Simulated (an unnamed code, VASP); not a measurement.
InP: VASP beside the unnamed code

File POSCAR:

```
InP
1.0
    0.0000000000      2.9450000000      2.9450000000
    2.9450000000      0.0000000000      2.9450000000
    2.9450000000      2.9450000000      0.0000000000
In P
1 1
Direct
    0.0000000000      0.0000000000      0.0000000000
    0.2500000000      0.2500000000      0.2500000000
```

The input INCAR.step1:

```
SYSTEM = InP
  PREC = Accurate
  ENCUT = 550
  ISMEAR = 0
  SIGMA = 0.02
  LREAL = .FALSE.
  LASPH = .TRUE.
  NELM = 120
  GGA = PE
  ALGO = Normal
  EDIFF = 1E-5
  LWAVE = .TRUE.
  LCHARG = .FALSE.
  GGA_COMPAT = .FALSE.
  IBRION = 2
  ISIF = 3
  EDIFFG = -0.005
  NELMIN = 4
  NSW = 100
```

File INCAR.step2:

```
SYSTEM = InP
  PREC = Accurate
  ENCUT = 550
  EDIFF = 1E-7
  ISMEAR = 0
  SIGMA = 0.02
  LREAL = .FALSE.
  LASPH = .TRUE.
  NELM = 120
  ALGO = Normal
  ISIF = 3
  LWAVE = .FALSE.
  LCHARG = .FALSE.
  METAGGA = R2SCAN
  LMIXTAU = .TRUE.
  IBRION = 2
  NSW = 100
  EDIFFG = -0.002
  ISTART = 1
  GGA_COMPAT = .FALSE.
  NELMIN = 4
```

KPOINTS

```
regular mesh
0
G
  8 8 8
  0 0 0
```

Input for the unnamed code:

```yaml
crystal:
  lattice:
    - [0.0, 2.945, 2.945]
    - [2.945, 0.0, 2.945]
    - [2.945, 2.945, 0.0]
  atoms:
    - { symbol: In, position: [0.0, 0.0, 0.0] }
    - { symbol: P, position: [0.25, 0.25, 0.25] }
basis:
  ecutwfc: 500
kpoints:
  mp_grid: { grid: [8, 8, 8] }
hamiltonian:
  xc: r2scan
  pseudopotentials: { kind: paw, paw: { folder: soft_1 } }
scf:
  occupations: { method: gaussian, width: 0.02 }
output:
  forces: true
  stress: true
  eigenvalues: true
  write_density: true
  write_potential: true
  elf: true
  volumetric_format: npy
relax:
  adjacent_minimum: "off"
  f_tol: 0.002
  max_steps: 80
  cell: { stress_tol: 0.02 }
```

Alike in both runs: task relaxation of cell and atoms; functional r2SCAN; k mesh 8 × 8 × 8; occupations gaussian, width 0.02 eV; no spin polarisation.

```csv
,VASP,unnamed code
version,VASP 6.6.1,unnamed code
potentials or method,"VASP PAW PBE potentials, release 64 (In_d, P)","scalar-relativistic, plane waves, PAW"
plane-wave cutoff (eV),550,500
valence electrons in the cell,18,18
```

```csv
,VASP,unnamed code,unnamed code less VASP
"gap on the k mesh at the Fermi level, each at its own relaxed structure (eV)",1.04,1.02,-0.019
relaxed volume (Å³/atom),25.72,25.77,+0.050
relaxed length of the cell vector where the two differ most in proportion (Å),4.174,4.177,+0.0027
```

VASP's potentials were made for PBE, not for r2SCAN.

Time and hardware:

|  | VASP | unnamed code |
| --- | --- | --- |
| wall time | not given | 5.6 s |
| run on | 1 core | 4 threads |
| processor | Intel Xeon 8259CL | Intel Xeon Platinum 8488C (Sapphire Rapids) |
| launch command | `mpirun -np 1 vasp_std > vasp.out` | `dft run input.yaml --threads 4 --pin off --max-ram 10240MiB --backend cpu --events-out ev --progress --plain --runs-dir out` |

Each time is that of a single run on a host shared with other jobs, which can slow it. The unnamed code's time covers its whole relaxation, of 4 steps. The unnamed code was a development build. These times show the scale of the cost.
